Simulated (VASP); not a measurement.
# CsCl (Fm-3m) in VASP: G0W0 quasiparticle levels with PBE

Aim: the G0W0 quasiparticle levels of CsCl with PBE.

All numbers are computed with VASP 6.6.1; they aren't measurements. Logs are shortened: lines on timing, memory, paths and dates and some standing lists are left out, and cuts for length are marked.

## Step 1: The cell of the first run

Symmetry: Fm-3m, No. 225, cubic system. The conventional cell has a = 7.005 Å, b = 7.005 Å, c = 7.005 Å, α = 90.00°, β = 90.00°, γ = 90.00°. Within 4.6 Å of Cs (site symmetry m-3m) lie 6 Cl at 3.50 Å. Within 4.6 Å of Cl (site symmetry m-3m) lie 6 Cs at 3.50 Å.

## Step 2: G0W0 quasiparticle levels, PBE

POSCAR

```
CsCl
1.0
    0.0000000000      3.5022897894      3.5022897894
    3.5022897894      0.0000000000      3.5022897894
    3.5022897894      3.5022897894      0.0000000000
Cs Cl
1 1
Direct
    0.0000000000      0.0000000000      0.0000000000
    0.5000000000      0.5000000000      0.5000000000
```

INCAR.step1

```
SYSTEM = CsCl
PREC     = Accurate       ! precision mode
ENCUT    = 500            ! plane-wave cutoff, eV
EDIFF    = 1E-8           ! SCF threshold, eV
ISMEAR   = 0              ! smearing method
SIGMA    = 0.01           ! smearing width, eV
LREAL    = .False.        ! projectors in reciprocal space
LASPH    = .True.         ! aspherical terms in the spheres
NELM     = 100            ! most SCF steps
ALGO     = Normal         ! electronic algorithm
LWAVE    = .True.         ! write WAVECAR
LCHARG   = .False.        ! write CHGCAR
GGA      = PE             ! functional
```

INCAR.step2

```
SYSTEM = CsCl
PREC     = Accurate       ! precision mode
ENCUT    = 500            ! plane-wave cutoff, eV
EDIFF    = 1E-8           ! SCF threshold, eV
ISMEAR   = 0              ! smearing method
SIGMA    = 0.01           ! smearing width, eV
LREAL    = .False.        ! projectors in reciprocal space
LASPH    = .True.         ! aspherical terms in the spheres
NELM     = 1              ! most SCF steps
ALGO     = Exact          ! electronic algorithm
LWAVE    = .True.         ! write WAVECAR
LCHARG   = .False.        ! write CHGCAR
GGA      = PE             ! functional
NBANDS   = 264            ! bands
LOPTICS  = .True.         ! frequency-dependent dielectric function
ISTART   = 1
```

INCAR.step3

```
SYSTEM = CsCl
PREC     = Accurate       ! precision mode
ENCUT    = 500            ! plane-wave cutoff, eV
EDIFF    = 1E-8           ! SCF threshold, eV
ISMEAR   = 0              ! smearing method
SIGMA    = 0.01           ! smearing width, eV
LREAL    = .False.        ! projectors in reciprocal space
LASPH    = .True.         ! aspherical terms in the spheres
ALGO     = EVGW0          ! electronic algorithm
LWAVE    = .False.        ! write WAVECAR
LCHARG   = .False.        ! write CHGCAR
GGA      = PE             ! functional
NELMGW   = 1            
NBANDS   = 264            ! bands
ENCUTGW  = 120.0          ! cutoff of the response function
NOMEGA   = 96             ! frequency points
PRECFOCK = Fast         
ISTART   = 1            
NBANDSGW = 16           
OMEGAMAX = 30
```

KPOINTS

```
regular mesh
0
Gamma
  4 4 4
  0 0 0
```

Potentials or basis: VASP PAW PBE potentials, release 64 (Cs_sv_GW, Cl_GW).

Launch:

```bash
$ cat potpaw_PBE.64/Cs_sv_GW/POTCAR potpaw_PBE.64/Cl_GW/POTCAR > POTCAR
$ cp INCAR.step1 INCAR
$ mpirun -np 1 vasp_std > vasp.out
$ cp INCAR.step2 INCAR
$ mpirun -np 1 vasp_std > vasp.out
$ cp INCAR.step3 INCAR
$ mpirun -np 1 vasp_std > vasp.out
```

OUTCAR:

```text
SYSTEM = CsCl
   PREC = Accurate
   ENCUT = 500
   EDIFF = 1E-8
   ISMEAR = 0
   LREAL = .False.
   LASPH = .True.
   GGA = PE
   NELMGW = 1
   ENCUTGW = 120.0
   PRECFOCK = Fast
   ISTART = 1

 ion  position               nearest neighbor table
   1  0.000  0.000  0.000-
   2  0.500  0.500  0.500-

  LATTYP: Found a face centered cubic cell.
 ALAT       =     7.0045795788

  Lattice vectors:

 A1 = (   0.0000000000,   3.5022897894,   3.5022897894)
 A2 = (   3.5022897894,   0.0000000000,   3.5022897894)
 A3 = (   3.5022897894,   3.5022897894,   0.0000000000)

Analysis of symmetry for initial positions (statically):
=====================================================================
 Subroutine PRICEL returns:
 Original cell was already a primitive cell.

 Routine SETGRP: Setting up the symmetry group for a
 face centered cubic supercell.

 Subroutine GETGRP returns: Found 48 space group operations
 (whereof 48 operations were pure point group operations)
 out of a pool of 48 trial point group operations.

The static configuration has the point symmetry O_h .

Analysis of symmetry for dynamics (positions and initial velocities):
=====================================================================
 Subroutine PRICEL returns:
 Original cell was already a primitive cell.

 Routine SETGRP: Setting up the symmetry group for a
 face centered cubic supercell.

 Subroutine GETGRP returns: Found 48 space group operations
 (whereof 48 operations were pure point group operations)
 out of a pool of 48 trial point group operations.

The dynamic configuration has the point symmetry O_h .

 Subroutine INISYM returns: Found 48 space group operations
 (whereof 48 operations are pure point group operations),
 and found     1 'primitive' translations

----------------------------------------------------------------------------------------

                                     Primitive cell

  volume of cell :      85.9184

  direct lattice vectors                    reciprocal lattice vectors
     0.000000000  3.502289789  3.502289789    -0.142763743  0.142763743  0.142763743
     3.502289789  0.000000000  3.502289789     0.142763743 -0.142763743  0.142763743
     3.502289789  3.502289789  0.000000000     0.142763743  0.142763743 -0.142763743

  length of vectors
     4.952985720  4.952985720  4.952985720     0.247274057  0.247274057  0.247274057

  position of ions in fractional coordinates (direct lattice)
     0.000000000  0.000000000  0.000000000
     0.500000000  0.500000000  0.500000000

  ion indices of the primitive-cell ions
   primitive index   ion index
                 1           1
                 2           2

----------------------------------------------------------------------------------------

 KPOINTS: regular mesh

Automatic generation of k-mesh.
 Grid dimensions read from file:
 generate k-points for:    4    4    4

 Generating k-lattice:

  Cartesian coordinates                     Fractional coordinates (reciprocal lattice)
    -0.035690936  0.035690936  0.035690936     0.250000000  0.000000000  0.000000000
     0.035690936 -0.035690936  0.035690936     0.000000000  0.250000000  0.000000000
     0.035690936  0.035690936 -0.035690936     0.000000000  0.000000000  0.250000000

  Length of vectors
     0.061818514  0.061818514  0.061818514

  Shift w.r.t. Gamma in fractional coordinates (k-lattice)
     0.000000000  0.000000000  0.000000000

 Subroutine IBZKPT returns following result:
 ===========================================

 Found      8 irreducible k-points:

 Following reciprocal coordinates:
            Coordinates               Weight
  0.000000  0.000000  0.000000      1.000000
  0.250000  0.000000  0.000000      8.000000
  0.500000  0.000000  0.000000      4.000000
  0.250000  0.250000  0.000000      6.000000
  0.500000  0.250000  0.000000     24.000000
 -0.250000  0.250000  0.000000     12.000000
  0.500000  0.500000  0.000000      3.000000
 -0.250000  0.500000  0.250000      6.000000
   k-points           NKPTS =      8   k-points in BZ     NKDIM =     64   number of bands    NBANDS=    264
   number of dos      NEDOS =    301   number of ions     NIONS =      2
   total plane-waves  NPLWV =  46656
   dimension x,y,z NGX =    36 NGY =   36 NGZ =   36
   dimension x,y,z NGXF=    72 NGYF=   72 NGZF=   72
   ions per type =               1   1
   NGX,Y,Z   is equivalent  to a cutoff of  12.08, 12.08, 12.08 a.u.
   NGXF,Y,Z  is equivalent  to a cutoff of  24.17, 24.17, 24.17 a.u.
 SYSTEM =  CsCl
   PREC   = accura    normal or accurate (medium, high low for compatibility)
   ISTART =      1    job   : 0-new  1-cont  2-samecut
   ICHARG =      0    charge: 1-file 2-atom 10-const
   ISPIN  =      1    spin polarized calculation?
   LNONCOLLINEAR =      F non collinear calculations
   LSORBIT =      F    spin-orbit coupling
   LASPH  =      T    aspherical Exc in radial PAW
   ENCUT  =  500.0 eV  36.75 Ry    6.06 a.u.   9.03  9.03  9.03*2*pi/ulx,y,z
   NELM   =     60;   NELMIN=  2; NELMDL=  0     # of ELM steps
   EDIFF  = 0.1E-07   stopping-criterion for ELM
   LREAL  =      F    real-space projection
   EDIFFG = 0.1E-06   stopping-criterion for IOM
   NSW    =      0    number of steps for IOM
   IBRION =     -1    ionic relax: 0-MD 1-quasi-New 2-CG
   NFREE  =      0    steps in history (QN), initial steepest desc. (CG)
   ISIF   =      0    stress and relaxation
   ISYM   =      3    0-nonsym 1-usesym 2-fastsym
   POTIM  = 0.5000    time-step for ionic-motion
   TEBEG  =    0.0;   TEEND  =   0.0 temperature during run
   PSTRESS=    0.0 pullay stress
   NELECT =      16.0000    total number of electrons
   NUPDOWN=      -1.0000    fix difference up-down
   EMIN   =  10.00;   EMAX   =-10.00  energy-range for DOS
   EFERMI =   0.00;   METHOD = LEGACY
   ISMEAR =     0;   SIGMA  =   0.01  broadening in eV -4-tet -1-fermi 0-gaus
   EFERMI_NEDOS =   21; number of points for ismear=-14 and -15
   IALGO  =     38    algorithm
   IMIX   =      4    mixing-type and parameters
     AMIX     =   0.40;   BMIX     =  1.00
     AMIX_MAG =   1.60;   BMIX_MAG =  1.00
  volume/ion in A,a.u.               =      42.96       289.90
  Fermi-wavevector in a.u.,A,eV,Ry     =   0.934873  1.766654 11.891329  0.873988
  Thomas-Fermi vector in A             =   2.061723
   LORBIT       =      0    0 simple, 1 ext, 2 COOP (PROOUT), +10 PAW based schemes
   GGA     = PE    functional components
   LHFCALC =     T    Hartree Fock is set to
   PRECFOCK=fast      Normal, Fast or Accurate (Low or Medium for compatibility)
   ENCUT4O =  -1.0   cutoff for four orbital integrals eV
   NKREDX  =     1    reduce k-point grid by
   NKREDY  =     1    reduce k-point grid by
   NKREDZ  =     1    reduce k-point grid by
   AEXX    =    1.0000 exact exchange contribution
   HFSCREEN=    0.0000 screening length (either q_TF or 0.3 A-1)
   HFSCREENC=   0.0000 screening length for correlation (either q_TF or 0.3 A-1)
   ENCUTFOCK=  -1.0 apply spherical cutoff to Coloumb kernel
   IVDW    =     0    specifies the selected vdW correction
   LEPSILON=     F    determine dielectric tensor
   LRPA    =     F    only Hartree local field effects (RPA)
   LRPAFORCE           =     F    calculate RPA forces
   ENCUTGW             = 120.0    cutoff for response function in eV
   ENCUTGWSOFT         =  96.0    soft cutoff for Coulomb kernel in GW response function in eV
   ENCUTLF             =  -1.0    cutoff for local field effects
   NELMGW              =     1    number of iterations in solving QP/BSE equation
   NELMHF              =     1    number of iterations in the inner HF iteration
   NKREDLFX            =     1    NKREDLFY  =   1   NKREDLFZ  =   1
 non-spin polarized calculation
 Gauss-broadening in eV      SIGMA  =   0.01
  energy-cutoff  :      500.00
  volume of cell :       85.92
 maximum number of plane-waves:      2200
  NGX = 20; NGY = 20; NGZ = 20
   NGX = 19   NGY = 19   NGZ = 19
 maximum number of plane-waves:       266
 NGX is ok and might be reduce to    18

 QP shifts <psi_nk| G(iteration)W_0 |psi_nk>: iteration 1
 for sc-GW calculations column KS-energies equals QP-energies in previous step
 and V_xc(KS)=  KS-energies - (<T + V_ion + V_H > + <T+V_H+V_ion>^1  + <V_x>^1)

 k-point   1 :       0.0000    0.0000    0.0000
  band No.  KS-energies  QP-energies   sigma(KS)   V_xc(KS)     V^pw_x(r,r')   Z            occupation Imag(sigma)

      1     -19.8491     -20.9204     -15.9568     -14.3262     -22.7990       0.6571       2.0000       1.0765
      2     -12.8051     -13.9427     -17.0899     -15.2907     -24.3831       0.6323       2.0000       0.9654
      3      -6.5701      -8.8354     -15.7185     -12.9479     -17.5183       0.8176       2.0000       0.0669
      4      -6.5701      -8.8354     -15.7185     -12.9479     -17.5183       0.8176       2.0000       0.0669
      5      -6.5701      -8.8354     -15.7185     -12.9479     -17.5183       0.8176       2.0000       0.0669
      6      -0.9402      -2.8118     -16.2554     -13.8729     -18.2961       0.7856       2.0000       0.0706
[... 8 lines left out ...]
     15       9.5952      10.0484      -4.1112      -4.6528      -0.8579       0.8368       0.0000      -0.1096
     16      14.1330      16.5708      -7.0511     -10.0551      -2.5688       0.8115       0.0000      -0.2217

 k-point   2 :       0.2500    0.0000    0.0000
  band No.  KS-energies  QP-energies   sigma(KS)   V_xc(KS)     V^pw_x(r,r')   Z            occupation Imag(sigma)

      1     -19.8322     -20.9069     -15.9785     -14.3487     -22.8074       0.6594       2.0000       1.0647
      2     -12.8347     -13.9595     -17.0464     -15.2391     -24.3397       0.6224       2.0000       0.9572
      3      -6.6266      -8.8862     -15.6388     -12.8729     -17.4397       0.8169       2.0000       0.0661
      4      -6.5762      -8.8439     -15.6969     -12.9273     -17.4811       0.8188       2.0000       0.0647
      5      -6.5762      -8.8439     -15.6969     -12.9273     -17.4811       0.8188       2.0000       0.0647
      6      -1.2818      -3.1972     -15.5672     -13.1203     -17.5850       0.7828       2.0000       0.0738
[... 8 lines left out ...]
     15      11.1265      12.1831      -5.4784      -6.7543      -1.9804       0.8281       0.0000      -0.1353
     16      12.1289      13.3655      -5.9357      -7.4167      -2.3084       0.8350       0.0000      -0.1607

 k-point   3 :       0.5000    0.0000    0.0000
  band No.  KS-energies  QP-energies   sigma(KS)   V_xc(KS)     V^pw_x(r,r')   Z            occupation Imag(sigma)

      1     -19.8152     -20.8905     -16.0005     -14.3716     -22.8159       0.6601       2.0000       1.0530
      2     -12.8644     -13.9765     -17.0013     -15.1869     -24.2957       0.6129       2.0000       0.9499
      3      -6.6829      -8.9350     -15.5624     -12.8003     -17.3674       0.8154       2.0000       0.0656
      4      -6.5819      -8.8504     -15.6761     -12.9075     -17.4445       0.8194       2.0000       0.0624
      5      -6.5819      -8.8504     -15.6761     -12.9075     -17.4445       0.8194       2.0000       0.0624
      6      -1.5581      -3.5255     -15.1532     -12.6422     -17.1891       0.7835       2.0000       0.0782
[... 74 lines left out ...]
      1     -19.8071     -20.8866     -16.0118     -14.3831     -22.8228       0.6628       2.0000       1.0554
      2     -12.8100     -13.9468     -17.0980     -15.2965     -24.4033       0.6311       2.0000       0.9635
      3      -6.9830      -9.2950     -15.2205     -12.3524     -17.1488       0.8061       2.0000       0.0910
      4      -6.7345      -9.0098     -15.5335     -12.7232     -17.3868       0.8096       2.0000       0.0759
      5      -6.7345      -9.0098     -15.5335     -12.7232     -17.3868       0.8096       2.0000       0.0759
      6      -0.9292      -2.7965     -16.1924     -13.8278     -18.1659       0.7897       2.0000       0.0680
[... 8 lines left out ...]
     15       9.3129      10.9371      -7.2554      -9.2013      -3.9477       0.8347       0.0000      -0.0906
     16      11.3847      12.3911      -6.1760      -7.4089      -2.4932       0.8162       0.0000      -0.1589

 k-point   8 :      -0.2500    0.5000    0.2500
  band No.  KS-energies  QP-energies   sigma(KS)   V_xc(KS)     V^pw_x(r,r')   Z            occupation Imag(sigma)

      1     -19.8063     -20.8863     -16.0127     -14.3840     -22.8225       0.6631       2.0000       1.0529
      2     -12.8283     -13.9565     -17.0676     -15.2612     -24.3699       0.6246       2.0000       0.9583
      3      -6.8609      -9.1531     -15.3677     -12.5286     -17.2577       0.8074       2.0000       0.0831
      4      -6.8609      -9.1531     -15.3677     -12.5286     -17.2577       0.8074       2.0000       0.0831
      5      -6.5970      -8.8588     -15.6695     -12.9060     -17.4488       0.8185       2.0000       0.0631
      6      -1.3158      -3.2405     -15.7274     -13.2613     -17.8008       0.7804       2.0000       0.0762
[... 8 lines left out ...]
     15      10.6899      11.7050      -6.2016      -7.4396      -2.6914       0.8200       0.0000      -0.1297
     16      10.6899      11.7050      -6.2016      -7.4396      -2.6914       0.8200       0.0000      -0.1297
```

Run time: 22 min. Hardware: 1 thread of Intel Xeon 8259CL, shared host; peak memory 1.1 GiB.

What came out:

| Quantity | Value |
| --- | --- |
| Quasiparticle gap | 7.40 eV |
| Least direct quasiparticle gap | 7.42 eV |
| Band gap of the starting levels on the mesh | 4.92 eV |
| Least direct gap of the starting levels on the mesh | 4.95 eV |

Caveat: the k points lie up to 0.39 Å⁻¹ apart; bands, screening cutoff and mesh are small and nothing is extrapolated, so the quasiparticle values aren't converged; the structure was generated, so it needn't be the stable form of CsCl; spin-orbit coupling is left out, which moves the levels of the heavy elements.
